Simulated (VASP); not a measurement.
# W2SeS3 (an interface model) in VASP: single point with LDA

Aim: the single point of W2SeS3 (an interface model) with LDA.

Everything below comes from runs of VASP 6.6.1. Logs are shortened: lines on timing, memory, paths and dates and some standing lists are left out, and cuts for length are marked.

## Step 1: The cell of the first run

The cell holds layers of an interface, 6 atoms: a = 3.156 Å, b = 3.156 Å, c = 24.340 Å, α = 90.00°, β = 90.00°, γ = 120.00°.

## Step 2: Single point, LDA

INCAR

```
SYSTEM = W2SeS3
  PREC = Accurate
  ENCUT = 400
  EDIFF = 1E-6
  ISMEAR = 0
  SIGMA = 0.04
  LREAL = .FALSE.
  LASPH = .TRUE.
  NELM = 120
  ALGO = Normal
  ISIF = 2
  LWAVE = .FALSE.
  LCHARG = .FALSE.
  LDIPOL = .TRUE.
  IDIPOL = 3
  DIPOL = 0.5 0.5 0.499
  GGA = CA
  NBANDS = 35
  GGA_COMPAT = .FALSE.
  NELMDL = -8
```

KPOINTS

```
regular mesh
0
G
  12 12 1
  0 0 0
```

POSCAR

```
W2SeS3
1.0
    3.1557104396      0.0000000000      0.0000000000
   -1.5778552198      2.7329254076      0.0000000000
    0.0000000000      0.0000000000     24.3400000000
S W Se
3 2 1
Direct
    0.6666666667      0.3333333333      0.3085737805
    0.6666666667      0.3333333333      0.4359267746
    0.0000000000      0.0000000000      0.5599876239
    0.3333333333      0.6666666667      0.3722497313
    0.3333333333      0.6666666667      0.6232051764
    0.0000000000      0.0000000000      0.6934833717
```

Potentials or basis: VASP PAW LDA potentials, release 64 (S, W_sv, Se).

Run with:

```sh
> cat potpaw_LDA.64/S/POTCAR potpaw_LDA.64/W_sv/POTCAR potpaw_LDA.64/Se/POTCAR > POTCAR
> mpirun -np 1 vasp_std > vasp.out
```

OUTCAR:

```text
SYSTEM = W2SeS3
   PREC = Accurate
   ENCUT = 400
   EDIFF = 1E-6
   ISMEAR = 0
   LREAL = .FALSE.
   LASPH = .TRUE.
   NELM = 120
   ISIF = 2
   GGA = CA
   NELMDL = -8

 ion  position               nearest neighbor table
   1  0.667  0.333  0.309-   4 2.39   4 2.39   4 2.39
   2  0.667  0.333  0.436-   4 2.39   4 2.39   4 2.39
   3  0.000  0.000  0.560-   5 2.38   5 2.38   5 2.38
   4  0.333  0.667  0.372-   1 2.39   1 2.39   1 2.39   2 2.39   2 2.39   2 2.39
   5  0.333  0.667  0.623-   3 2.38   3 2.38   3 2.38   6 2.50   6 2.50   6 2.50
   6  0.000  0.000  0.693-   5 2.50   5 2.50   5 2.50

  LATTYP: Found a hexagonal cell.
 ALAT       =     3.1557104396
 C/A-ratio  =     7.7130017046

  Lattice vectors:

 A1 = (   3.1557104396,   0.0000000000,   0.0000000000)
 A2 = (  -1.5778552198,   2.7329254076,   0.0000000000)
 A3 = (   0.0000000000,   0.0000000000,  24.3400000000)

Analysis of symmetry for initial positions (statically):
=====================================================================
 Subroutine PRICEL returns:
 Original cell was already a primitive cell.

 Routine SETGRP: Setting up the symmetry group for a
 hexagonal supercell.

 Subroutine GETGRP returns: Found  6 space group operations
 (whereof  6 operations were pure point group operations)
 out of a pool of 24 trial point group operations.

The static configuration has the point symmetry C_3v.

Analysis of symmetry for dynamics (positions and initial velocities):
=====================================================================
 Subroutine PRICEL returns:
 Original cell was already a primitive cell.

 Routine SETGRP: Setting up the symmetry group for a
 hexagonal supercell.

 Subroutine GETGRP returns: Found  6 space group operations
 (whereof  6 operations were pure point group operations)
 out of a pool of 24 trial point group operations.

The dynamic configuration has the point symmetry C_3v.

 Subroutine INISYM returns: Found  6 space group operations
 (whereof  6 operations are pure point group operations),
 and found     1 'primitive' translations

----------------------------------------------------------------------------------------

                                     Primitive cell

  volume of cell :     209.9160

  direct lattice vectors                    reciprocal lattice vectors
     3.155710440  0.000000000  0.000000000     0.316885855  0.182954134  0.000000000
    -1.577855220  2.732925408  0.000000000     0.000000000  0.365908267  0.000000000
     0.000000000  0.000000000 24.340000000     0.000000000  0.000000000  0.041084634

  length of vectors
     3.155710440  3.155710440 24.340000000     0.365908267  0.365908267  0.041084634

  position of ions in fractional coordinates (direct lattice)
     0.666666667  0.333333333  0.308573780
     0.666666667  0.333333333  0.435926775
     0.000000000  0.000000000  0.559987624
     0.333333333  0.666666667  0.372249731
     0.333333333  0.666666667  0.623205176
     0.000000000  0.000000000  0.693483372

  ion indices of the primitive-cell ions
   primitive index   ion index
                 1           1
                 2           2
                 3           3
                 4           4
                 5           5
                 6           6

----------------------------------------------------------------------------------------

 KPOINTS: regular mesh

Automatic generation of k-mesh.
 Grid dimensions read from file:
 generate k-points for:   12   12    1

 Generating k-lattice:

  Cartesian coordinates                     Fractional coordinates (reciprocal lattice)
     0.026407155  0.015246178  0.000000000     0.083333333  0.000000000  0.000000000
     0.000000000  0.030492356  0.000000000     0.000000000  0.083333333  0.000000000
     0.000000000  0.000000000  0.041084634     0.000000000  0.000000000  1.000000000

  Length of vectors
     0.030492356  0.030492356  0.041084634

  Shift w.r.t. Gamma in fractional coordinates (k-lattice)
     0.000000000  0.000000000  0.000000000

 Subroutine IBZKPT returns following result:
 ===========================================

 Found     19 irreducible k-points:

 Following reciprocal coordinates:
            Coordinates               Weight
  0.000000  0.000000  0.000000      1.000000
  0.083333  0.000000  0.000000      6.000000
  0.166667 -0.000000  0.000000      6.000000
  0.250000  0.000000  0.000000      6.000000
  0.333333  0.000000  0.000000      6.000000
  0.416667 -0.000000  0.000000      6.000000
[... 11 lines left out ...]
  0.333333  0.250000  0.000000     12.000000
  0.333333  0.333333  0.000000      2.000000
   k-points           NKPTS =     19   k-points in BZ     NKDIM =     19   number of bands    NBANDS=     35
   number of dos      NEDOS =    301   number of ions     NIONS =      6
   total plane-waves  NPLWV =  92160
   dimension x,y,z NGX =    24 NGY =   24 NGZ =  160
   dimension x,y,z NGXF=    48 NGYF=   48 NGZF=  320
   ions per type =               3   2   1
   NGX,Y,Z   is equivalent  to a cutoff of  12.64, 12.64, 10.93 a.u.
   NGXF,Y,Z  is equivalent  to a cutoff of  25.29, 25.29, 21.86 a.u.
 SYSTEM =  W2SeS3
   PREC   = accura    normal or accurate (medium, high low for compatibility)
   ISTART =      0    job   : 0-new  1-cont  2-samecut
   ICHARG =      2    charge: 1-file 2-atom 10-const
   ISPIN  =      1    spin polarized calculation?
   LNONCOLLINEAR =      F non collinear calculations
   LSORBIT =      F    spin-orbit coupling
   LASPH  =      T    aspherical Exc in radial PAW
   ENCUT  =  400.0 eV  29.40 Ry    5.42 a.u.   5.15  5.15 39.69*2*pi/ulx,y,z
   NELM   =    120;   NELMIN=  2; NELMDL= -8     # of ELM steps
   EDIFF  = 0.1E-05   stopping-criterion for ELM
   LREAL  =      F    real-space projection
   EDIFFG = 0.1E-04   stopping-criterion for IOM
   NSW    =      0    number of steps for IOM
   IBRION =     -1    ionic relax: 0-MD 1-quasi-New 2-CG
   NFREE  =      0    steps in history (QN), initial steepest desc. (CG)
   ISIF   =      2    stress and relaxation
   ISYM   =      2    0-nonsym 1-usesym 2-fastsym
   POTIM  = 0.5000    time-step for ionic-motion
   TEBEG  =    0.0;   TEEND  =   0.0 temperature during run
   PSTRESS=    0.0 pullay stress
   NELECT =      52.0000    total number of electrons
   NUPDOWN=      -1.0000    fix difference up-down
   EMIN   =  10.00;   EMAX   =-10.00  energy-range for DOS
   EFERMI =   0.00;   METHOD = LEGACY
   ISMEAR =     0;   SIGMA  =   0.04  broadening in eV -4-tet -1-fermi 0-gaus
   EFERMI_NEDOS =   21; number of points for ismear=-14 and -15
   IALGO  =     38    algorithm
   IMIX   =      4    mixing-type and parameters
     AMIX     =   0.40;   BMIX     =  1.00
     AMIX_MAG =   1.60;   BMIX_MAG =  1.00
  volume/ion in A,a.u.               =      34.99       236.10
  Fermi-wavevector in a.u.,A,eV,Ry     =   1.028160  1.942941 14.382900  1.057113
  Thomas-Fermi vector in A             =   2.162142
   LORBIT       =      0    0 simple, 1 ext, 2 COOP (PROOUT), +10 PAW based schemes
   GGA     = CA    functional components
   LHFCALC =     F    Hartree Fock is set to
   AEXX    =    0.0000 exact exchange contribution
   IVDW    =     0    specifies the selected vdW correction
   LEPSILON=     F    determine dielectric tensor
   LRPA    =     F    only Hartree local field effects (RPA)
 non-spin polarized calculation
 Gauss-broadening in eV      SIGMA  =   0.04
  energy-cutoff  :      400.00
  volume of cell :      209.92
 maximum number of plane-waves:      3839
 NGX is ok and might be reduce to    24
   NGX = 11   NGY = 11   NGZ = 79

 dipolmoment           0.000000      0.000000      0.000030 electrons x Angstroem

 number of electron      51.9999992 magnetization

 dipolmoment           0.000000      0.000000     -0.032055 electrons x Angstroem

 Free energy of the ion-electron system (eV)
  ---------------------------------------------------
  ext. energy  EPLUGINS =         0.00000000
  ---------------------------------------------------
  free energy    TOTEN  =       -51.32918300 eV

  energy without entropy =      -51.32918300  energy(sigma->0) =      -51.32918300

 E-fermi :   1.5528     XC(G=0):  -6.2104

 val. band max:        1.1987182962   @ k =   0.0000   0.0000   0.0000
 cond. band min:       2.4139167685   @ k =   0.1667   0.1667   0.0000
 fundamental gap:      1.2151984724
 Fermi energy:         1.5527558060

 k-point     1 :       0.0000    0.0000    0.0000
  band No.  band energies     occupation
      1     -72.7802      2.00000
      2     -72.6981      2.00000
      3     -37.3205      2.00000
      4     -37.2835      2.00000
      5     -37.1327      2.00000
      6     -37.1327      2.00000
[... 27 lines left out ...]
     34       4.1754      0.00000
     35       5.3766      0.00000

 k-point     2 :       0.0833    0.0000    0.0000
  band No.  band energies     occupation
      1     -72.7788      2.00000
      2     -72.6967      2.00000
      3     -37.3158      2.00000
      4     -37.2787      2.00000
      5     -37.1586      2.00000
      6     -37.1386      2.00000
[... 27 lines left out ...]
     34       4.1881      0.00000
     35       5.6120      0.00000

 k-point     3 :       0.1667   -0.0000    0.0000
  band No.  band energies     occupation
      1     -72.7752      2.00000
      2     -72.6931      2.00000
      3     -37.3030      2.00000
      4     -37.2656      2.00000
      5     -37.2288      2.00000
      6     -37.1550      2.00000
[... 27 lines left out ...]
     34       4.6168      0.00000
     35       6.0625      0.00000
[... 533 lines left out ...]
 k-point    18 :       0.3333    0.2500    0.0000
  band No.  band energies     occupation
      1     -72.7585      2.00000
      2     -72.6764      2.00000
      3     -37.4438      2.00000
      4     -37.3504      2.00000
      5     -37.3306      2.00000
      6     -37.2436      2.00000
[... 27 lines left out ...]
     34       6.1030      0.00000
     35       6.6251      0.00000

 k-point    19 :       0.3333    0.3333    0.0000
  band No.  band energies     occupation
      1     -72.7579      2.00000
      2     -72.6758      2.00000
      3     -37.4145      2.00000
      4     -37.3757      2.00000
      5     -37.3205      2.00000
      6     -37.2841      2.00000
[... 27 lines left out ...]
     34       6.4142      0.00000
     35       6.5202      0.00000

------------------------ aborting loop because EDIFF is reached ----------------------------------------

 vacuum level on the upper side and lower side of the slab       (xc-potential included)        -0.475         0.150

  FORCE on cell =-STRESS in cart. coord.  units (eV):
  Direction    XX          YY          ZZ          XY          YZ          ZX
  --------------------------------------------------------------------------------------
  -------------------------------------------------------------------------------------
  Total        0.4839629      0.4839629      0.3571105      0.0000000      0.0000000      0.0000000
  in kB        3.6938321      3.6938321      2.7256354      0.0000000      0.0000000      0.0000000
  external PRESSURE =       3.3710999 kB  Pullay stress =       0.0000000 kB

 VOLUME and BASIS-vectors are now :
 -----------------------------------------------------------------------------
  energy-cutoff  :      400.00
  volume of cell :      209.92
      direct lattice vectors                 reciprocal lattice vectors
     3.155710440  0.000000000  0.000000000     0.316885855  0.182954134  0.000000000
    -1.577855220  2.732925408  0.000000000     0.000000000  0.365908267  0.000000000
     0.000000000  0.000000000 24.340000000     0.000000000  0.000000000  0.041084634

 POSITION                                       TOTAL-FORCE (eV/Angst)
 -----------------------------------------------------------------------------------
      1.57786      0.91098      7.51069        -0.000000      0.000000     -0.045006
      1.57786      0.91098     10.61046         0.000000      0.000000      0.044200
      0.00000      0.00000     13.63010        -0.000000      0.000000     -0.047048
     -0.00000      1.82195      9.06056        -0.000000      0.000000     -0.001427
     -0.00000      1.82195     15.16881         0.000000     -0.000000     -0.059393
      0.00000      0.00000     16.87939        -0.000000     -0.000000      0.108674
 -----------------------------------------------------------------------------------
    total drift:                                0.000000      0.000000     -0.000039

  FREE ENERGIE OF THE ION-ELECTRON SYSTEM (eV)
  ---------------------------------------------------
  free  energy   TOTEN  =       -51.3291829957 eV

  energy  without entropy=      -51.3291829957  energy(sigma->0) =      -51.32918300

 vacuum level on the upper side and lower side of the slab         5.921         6.552
```

Run time: 3.1 min. Hardware: 1 thread of Intel Xeon 8481C, shared host; peak memory 0.29 GiB.

Results:

- Free energy: -51.3292 eV
- Largest force: 0.109 eV/Å
- Band gap on the k mesh: 1.22 eV (least direct gap 1.85 eV)

Forces on the atoms (eV/Å):
```
S    0.000  0.000 -0.045
S    0.000  0.000  0.044
S    0.000  0.000 -0.047
W    0.000  0.000 -0.001
W    0.000  0.000 -0.059
Se   0.000  0.000  0.109
```

Levels at points of the mesh, in eV from the valence-band top:
```
           k point  band 24  band 25  band 26  band 27  band 28  band 29
(0.00, 0.00, 0.00)    -1.63    -0.93     0.00     2.45     2.45     2.64
(0.50, 0.00, 0.00)    -1.54    -1.29    -1.27     2.42     2.50     2.65
```

Caveat: spin-orbit coupling is left out, which moves the levels of the heavy elements.
